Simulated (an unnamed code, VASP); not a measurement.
Two plane-wave programs on Si3Sn

POSCAR

```
Si3Sn
1.0
    0.0000000000      3.4258729604      3.4258729604
    3.4258729604      0.0000000000      3.4258729604
    3.4258729604      3.4258729604      0.0000000000
Si Sn
3 1
Direct
    0.5000000000      0.5000000000      0.5000000000
    0.2500000000      0.2500000000      0.2500000000
    0.7500000000      0.7500000000      0.7500000000
    0.0000000000      0.0000000000      0.0000000000
```

INCAR.step1

```
  ALGO = Normal
  EDIFF = 1E-5
  EDIFFG = -0.005
  ENCUT = 550
  GGA = PE
  GGA_COMPAT = False
  IBRION = 2
  ISIF = 3
  ISMEAR = 0
  LASPH = True
  LCHARG = False
  LREAL = False
  LWAVE = True
  NELM = 120
  NELMIN = 4
  NSW = 100
  PREC = Accurate
  SIGMA = 0.1
```

The input INCAR.step2:

```
  ALGO = Normal
  EDIFF = 1E-7
  EDIFFG = -0.04
  ENCUT = 550
  GGA_COMPAT = False
  IBRION = 2
  ISIF = 3
  ISMEAR = 0
  ISTART = 1
  LASPH = True
  LCHARG = False
  LMIXTAU = True
  LREAL = False
  LWAVE = False
  METAGGA = R2SCAN
  NELM = 120
  NELMIN = 4
  NSW = 90
  PREC = Accurate
  SIGMA = 0.1
```

KPOINTS

```
k-points
0
Gamma
  4 4 4
```

Input for the unnamed code:

```yaml
crystal:
  lattice:
    - [0.0, 3.4258729604, 3.4258729604]
    - [3.4258729604, 0.0, 3.4258729604]
    - [3.4258729604, 3.4258729604, 0.0]
  atoms:
    - { symbol: Si, position: [0.5, 0.5, 0.5] }
    - { symbol: Si, position: [0.25, 0.25, 0.25] }
    - { symbol: Si, position: [0.75, 0.75, 0.75] }
    - { symbol: Sn, position: [0.0, 0.0, 0.0] }
basis:
  ecutwfc: 500
kpoints:
  mp_grid: { grid: [4, 4, 4] }
hamiltonian:
  xc: r2scan
scf:
  occupations: { method: gaussian, width: 0.1 }
  lower_state_search: "off"
output:
  forces: true
  stress: true
  eigenvalues: true
relax:
  adjacent_minimum: "off"
  f_tol: 0.04
  max_steps: 70
  cell: { stress_tol: 0.4 }
```

Alike in both runs: task relaxation of cell and atoms; functional r2SCAN; k mesh 4 × 4 × 4; occupations gaussian, width 0.1 eV; no spin polarisation.

|  | VASP | unnamed code |
| --- | --- | --- |
| version | VASP 6.6.1 | unnamed code |
| potentials or method | VASP PAW PBE potentials, release 64 (Si, Sn_d), cutoff 550 eV | scalar-relativistic, plane waves, PAW |
| valence electrons in the cell | 26 | 26 |

|  | VASP | unnamed code | unnamed code less VASP |
| --- | --- | --- | --- |
| gap on the k mesh at the Fermi level, each at its own relaxed structure (eV) | none | none | - |
| relaxed volume (Å³/atom) | 18.01 | 17.99 | -0.021 |
| relaxed cell length with the largest relative difference (Å) | 4.671 | 4.669 | -0.0018 |

VASP's potentials were made for PBE, not for r2SCAN. A gap of «none» marks a metal or a gap that the smearing closes.

The k mesh is coarse, so the values compare programs but aren't converged.

Time and hardware:

|  | unnamed code | VASP |
| --- | --- | --- |
| wall time | 17 s | not given |
| run on | 1 thread | 1 core |
| processor | Arm Neoverse V2 | AMD EPYC 9R45 (Zen 5) |
| launch command | `dft run input.yaml --threads 1 --pin off --max-ram 2560MiB --backend cpu --events-out ev --progress --plain --runs-dir out` | `mpirun -np 1 vasp_std > vasp.out` |

Each run was timed once on a host shared with other jobs, which can slow it. The unnamed code's time covers its whole relaxation, of 5 steps. The unnamed code was a development build. These times show the scale of the cost.
